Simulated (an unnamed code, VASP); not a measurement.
Zr4H in VASP and in the unnamed code

The input INCAR:

```
PREC = Accurate
ENCUT = 600
EDIFF = 1E-6
ISMEAR = 0
SIGMA = 0.1
LREAL = False
LASPH = True
NELM = 80
ALGO = Normal
ISIF = 3
LWAVE = False
LCHARG = False
GGA = PE
IBRION = 2
NSW = 90
EDIFFG = -0.04
```

Contents of KPOINTS:

```
regular mesh
0
Gamma
  6 6 6
```

POSCAR

```
Zr4H
1.0
   -2.6416731000      2.6416731000      2.6416731000
    2.6416731000     -2.6416731000      2.6416731000
    2.6416731000      2.6416731000     -2.6416731000
Zr H
4 1
Direct
    0.0000000000      0.0000000000      0.5000000000
    0.0000000000      0.5000000000      0.0000000000
    0.5000000000      0.0000000000      0.0000000000
    0.5000000000      0.5000000000      0.5000000000
    0.0000000000      0.0000000000      0.0000000000
```

Input for the unnamed code:

```yaml
crystal:
  lattice:
    - [-2.6416731, 2.6416731, 2.6416731]
    - [2.6416731, -2.6416731, 2.6416731]
    - [2.6416731, 2.6416731, -2.6416731]
  atoms:
    - { symbol: Zr, position: [0.0, 0.0, 0.5] }
    - { symbol: Zr, position: [0.0, 0.5, 0.0] }
    - { symbol: Zr, position: [0.5, 0.0, 0.0] }
    - { symbol: Zr, position: [0.5, 0.5, 0.5] }
    - { symbol: H, position: [0.0, 0.0, 0.0] }
basis:
  ecutwfc: 420
kpoints:
  mp_grid: { grid: [6, 6, 6] }
hamiltonian:
  xc: pbe
scf:
  occupations: { method: gaussian, width: 0.1 }
  lower_state_search: "off"
output:
  forces: true
  stress: true
  eigenvalues: true
relax:
  adjacent_minimum: "off"
  f_tol: 0.04
  max_steps: 70
  cell: { stress_tol: 0.4 }
```

Change from the starting cell: species swapped into the MnGa4 type (Im-3m, No. 229).

Alike in both runs: task relaxation of cell and atoms; functional PBE; k mesh 6 × 6 × 6; occupations gaussian, width 0.1 eV; no spin polarisation.

|  | VASP | unnamed code |
| --- | --- | --- |
| version | VASP 6.6.1 | unnamed code |
| potentials or method | VASP PAW PBE potentials, release 64 (Zr_sv, H) | scalar-relativistic, plane waves, PAW |
| plane-wave cutoff (eV) | 600 | 420 |
| valence electrons in the cell | 49 | 49 |

|  | VASP | unnamed code | unnamed code less VASP |
| --- | --- | --- | --- |
| gap on the k mesh at the Fermi level, each at its own relaxed structure (eV) | none | none | - |
| relaxed volume (Å³/atom) | 19.82 | 19.79 | -0.033 |
| relaxed length of the cell vector where the two differ most in proportion (Å) | 5.049 | 5.046 | -0.0028 |

A gap of «none» marks a metal or a gap that the smearing closes.

Noted on VASP's run: the volume moved by over 15 %.

How long it took:

|  | VASP | unnamed code |
| --- | --- | --- |
| wall time | not given | 14 s |
| run on | 1 core | 1 thread |
| processor | Intel Xeon 6975P-C (Granite Rapids) | Arm Neoverse V1 |
| launch command | `mpirun -np 1 vasp_std > vasp.out` | `dft run input.yaml --threads 1 --pin off --max-ram 2560MiB --backend cpu --events-out ev --progress --plain --runs-dir out` |

Each run was timed once on a host shared with other jobs, which can slow it. The unnamed code's time covers its whole relaxation, of 6 steps. The unnamed code was a development build.
